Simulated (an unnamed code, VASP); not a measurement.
TiSi3W: VASP beside the unnamed code

```
Ti Si W
1.0
     4.96667    0.00000    0.00000
    -2.48333    4.30126    0.00000
     0.00000    0.00000    4.66846
Ti Si W
1 3 1
Direct
  0.00000 0.00000 0.50000
  0.50000 0.00000 0.50000
  0.00000 0.50000 0.50000
  0.50000 0.50000 0.50000
  0.00000 0.00000 0.00000
```

Alike in both runs: functional PBE; k mesh 12 × 12 × 8; occupations gaussian, width 0.1 eV; no spin polarisation.

The unnamed code relaxed the structure, and its values are those at the end. VASP's run is a single point on that final structure, the one shown.

|  | VASP | unnamed code |
| --- | --- | --- |
| version | VASP 6.6.1 | unnamed code |
| potentials or method | VASP PAW PBE potentials, release 64 (Ti_sv, Si, W_sv) | scalar-relativistic, plane waves, PAW |
| plane-wave cutoff (eV) | 520 | 420 |
| valence electrons in the cell | 38 | 38 |

```csv
,VASP,unnamed code,unnamed code less VASP
gap on the k mesh at the Fermi level (eV),none,none,-
pressure (GPa),0.1,0.0,-0.06
```

A gap of «none» marks a metal or a gap that the smearing closes. With one functional, cell and mesh, what is left measures potentials, basis and numerics.

Spin-orbit coupling is off throughout.

Time and hardware:

- unnamed code: 69 s of wall time on 1 thread of an Arm Neoverse V1, started by `dft run input.yaml --threads 1 --pin off --max-ram 2560MiB --backend cpu --events-out ev --progress --plain --runs-dir out`.

Each run was timed once on a host shared with other jobs, which can slow it. The unnamed code's time covers its whole relaxation, of 4 steps. The unnamed code was a development build.
